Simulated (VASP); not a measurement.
Wanted: the native input for a VASP 6.6.1 run.

```yaml
Task: single point
Functional: LDA
Potentials_or_basis: VASP PAW LDA potentials, release 64 (In_d, P)
Cutoff: 500 eV
k_mesh: 10 × 6 × 8
Occupations: gaussian, width 0.02 eV
Spin: no spin polarisation
Dipole_correction: no
Further_INCAR_settings: ALGO = Normal; EDIFF = 1e-06; NBANDS = 26
```

The structure of InP lies in POSCAR:

```
InP
1.0
    4.0412489281      0.0000000000      0.0000000000
    0.0000000000      5.7151890430      0.0000000000
    0.0000000000      0.0000000000      4.1830615644
In P
2 2
Direct
    0.0000000000      0.0032569023      0.0000000000
    0.5000000000      0.5032569023      0.5000000000
    0.0000000000      0.2467430977      0.5000000000
    0.5000000000      0.7467430977      0.0000000000
```

The input as run:

INCAR

```
PREC = Accurate
ENCUT = 500
EDIFF = 1E-6
ISMEAR = 0
SIGMA = 0.02
LREAL = F
LASPH = T
NELM = 120
ALGO = Normal
ISIF = 2
LWAVE = F
LCHARG = T
LELF = T
LVHAR = T
NBANDS = 26
GGA_COMPAT = F
```

KPOINTS

```
Automatic mesh
0
Gamma
  10 6 8
```

Potentials or basis: VASP PAW LDA potentials, release 64 (In_d, P).

The run is started by

```bash
$ cat potpaw_LDA.64/In_d/POTCAR potpaw_LDA.64/P/POTCAR > POTCAR
$ mpirun -np 1 vasp_std > vasp.out
```

Results of the run:

The pressure is 1.7 GPa and the band gap on the k mesh is 0.61 eV.

Caveat: semilocal functionals underestimate gaps, and a narrow one can read as zero; spin-orbit coupling is left out, which moves the levels of the heavy elements.

It took 6.2 min on 1 thread of Intel Xeon 8259CL, with other jobs on the host, peak memory 0.33 GiB.
